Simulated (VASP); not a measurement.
Si4B:

```xyz
5
Lattice="5.3954 0.0000 0.0000 0.0000 5.3954 0.0000 0.0000 0.0000 2.7178" Properties=species:S:1:pos:R:3 pbc="T T T"
Si    1.5429    0.0000    1.3589
Si    3.8525    0.0000    1.3589
Si    0.0000    1.5429    1.3589
Si    0.0000    3.8525    1.3589
B     0.0000    0.0000    0.0000
```

The cell was generated, and may not be a known phase.

* Program: VASP 6.6.1
* Task: relaxation of cell and atoms
* Functional: PBE
* Potentials or basis: VASP PAW PBE potentials, release 64 (Si, B)
* Cutoff: 500 eV
* k mesh: 3 × 3 × 6
* Occupations: gaussian, width 0.2 eV
* Spin: no spin polarisation

At the start: pressure 28.6 GPa; volume 15.82 Å³/atom.

Question: How do energy, volume and symmetry change on relaxing?

Answer: Over 9 steps the energy falls by 339.0 meV/atom and the volume is 19.76 Å³/atom (+24.9 %); space group P4/mmm (No. 123, to 0.1 Å) before and after.

Step by step:
| step | energy change (eV) | largest force (eV/Å) | pressure (GPa) | volume (Å³) |
| --- | --- | --- | --- | --- |
| 1 | 0.0000 | 3.5276 | 28.61 | 79.12 |
| 2 | -0.0191 | 2.9667 | -8.57 | 115.92 |
| 3 | -1.4267 | 1.2083 | 1.80 | 93.84 |
| 4 | -1.4281 | 1.1855 | 2.10 | 93.53 |
| 5 | -1.6660 | 0.2485 | -0.86 | 98.63 |
| 6 | -1.6817 | 0.1485 | -1.70 | 101.21 |
| 7 | -1.6836 | 0.1673 | -1.51 | 100.55 |
| 8 | -1.6927 | 0.1531 | 0.66 | 98.04 |
| 9 | -1.6952 | 0.0500 | -0.05 | 98.81 |

Final structure:
```
Si B
1.0
     5.99860    0.00000    0.00000
     0.00000    5.99860    0.00000
     0.00000    0.00000    2.74609
Si B
4 1
Direct
  0.29109 0.00000 0.50000
  0.70891 0.00000 0.50000
  0.00000 0.29109 0.50000
  0.00000 0.70891 0.50000
  0.00000 0.00000 0.00000
```

Caveat: the k points lie up to 0.38 Å⁻¹ apart in the final cell, too coarse for converged energies and pressures of a metal; the volume moved by over 15 % at a fixed basis, so the end points are rough; an odd number of electrons without spin polarisation forces a metal; a magnetic or distorted state may lie lower; the relaxation stopped at a loose force limit of 0.08 eV/Å, so its end isn't a converged minimum.

Timing: the PBE cell relaxation behind this (5 atoms in its input) took 2 min on one MPI rank of Intel Xeon 8481C. The command was `mpirun -np 1 vasp_std > vasp.out`. The host was shared with other jobs.
